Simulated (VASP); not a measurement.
A run of VASP 6.6.1:

The input POSCAR:

```
Te
1.0
    3.2024557246      0.0000000000      0.0000000000
    0.0000000000      3.2024557246      0.0000000000
    0.0000000000      0.0000000000      3.2024557246
Te
1
Direct
    0.0000000000      0.0000000000      0.0000000000
```

File INCAR.step1:

```
ALGO = Normal ; EDIFF = 1E-6
ENCUT = 520 ; GGA = PE
ISIF = 2 ; ISMEAR = -1
LASPH = True ; LCHARG = True
LREAL = False ; LWAVE = False
NBANDS = 9 ; NELM = 60
PREC = Accurate ; SIGMA = 0.08
```

Contents of KPOINTS.step1:

```
k-points
0
Gamma
  12 12 12
```

Contents of INCAR.step2:

```
ALGO = Normal ; EDIFF = 1E-6
ENCUT = 520 ; GGA = PE
ICHARG = 11 ; ISIF = 2
ISMEAR = -5 ; LASPH = True
LCHARG = False ; LORBIT = 11
LREAL = False ; LWAVE = False
NEDOS = 2001 ; NELM = 60
PREC = Accurate ; SIGMA = 0.08
```

The input KPOINTS.step2:

```
k-points
0
Gamma
  18 18 18
```

Potentials or basis: VASP PAW PBE potentials, release 64 (Te).

Command:

```bash
$ cat potpaw_PBE.64/Te/POTCAR > POTCAR
$ cp INCAR.step1 INCAR
$ cp KPOINTS.step1 KPOINTS
$ mpirun -np 1 vasp_std > vasp.out
$ cp INCAR.step2 INCAR
$ cp KPOINTS.step2 KPOINTS
$ mpirun -np 1 vasp_std > vasp.out
```

Hardware: 1 thread of Intel(R) Xeon(R) Platinum 8375C CPU @ 2.90GHz (Ice Lake), on a shared host.

Q: Estimate the wall time of this run.

A: It took 35 s on 1 thread of Intel(R) Xeon(R) Platinum 8375C CPU @ 2.90GHz (Ice Lake) (shared host), peak memory 0.17 GiB. Counts: k points 220.
